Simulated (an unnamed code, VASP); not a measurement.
**TlOs in VASP and in the unnamed code**

```
CELL_PARAMETERS angstrom
0.00000 3.57212 3.57212
3.57212 0.00000 3.57212
3.57212 3.57212 0.00000
ATOMIC_POSITIONS crystal
Tl 0.50000 0.50000 0.50000
Tl 0.75000 0.75000 0.75000
Os 0.00000 0.00000 0.00000
Os 0.25000 0.25000 0.25000
```

Alike in both runs: task relaxation of cell and atoms; functional PBE; k mesh 4 × 4 × 4; occupations gaussian, width 0.1 eV; no spin polarisation.

|  | VASP | unnamed code |
| --- | --- | --- |
| version | VASP 6.6.1 | unnamed code |
| potentials or method | VASP PAW PBE potentials, release 64 (Tl_d, Os), cutoff 600 eV | scalar-relativistic, plane waves, PAW |
| valence electrons in the cell | 42 | 58 |

VASP gave:

| Quantity | Value |
| --- | --- |
| gap on the k mesh at the Fermi level, each at its own relaxed structure (eV) | none |
| relaxed volume (Å³/atom) | 18.96 |
| relaxed cell length with the largest relative difference (Å) | 4.752 |

Task: Estimate the unnamed code's values.

Result: gap on the k mesh at the Fermi level, each at its own relaxed structure (eV): none; relaxed volume (Å³/atom): 18.98; relaxed cell length with the largest relative difference (Å): 4.753.

A gap of «none» marks a metal or a gap that the smearing closes. VASP's potentials hold 42 valence electrons a cell and the unnamed code's 58, so a difference there can come from the potentials and not from the codes.

The k mesh is coarse, so the values compare programs but aren't converged. Spin-orbit coupling is off throughout. Noted on VASP's run: the volume moved by over 15 %.

Cost of the runs:

|  | VASP | unnamed code |
| --- | --- | --- |
| wall time | not given | 10 s |
| run on | 1 core | 1 thread |
| processor | AMD EPYC 7R13 | Intel Xeon Platinum 8259CL (Skylake/Cascade Lake) |
| launch command | `mpirun -np 1 vasp_std > vasp.out` | `dft run input.yaml --threads 1 --pin off --max-ram 2560MiB --backend cpu --events-out ev --progress --plain --runs-dir out` |

Each run was timed once on a shared host, so it is rough. The unnamed code's time covers its whole relaxation, of 5 steps. The unnamed code was a development build.
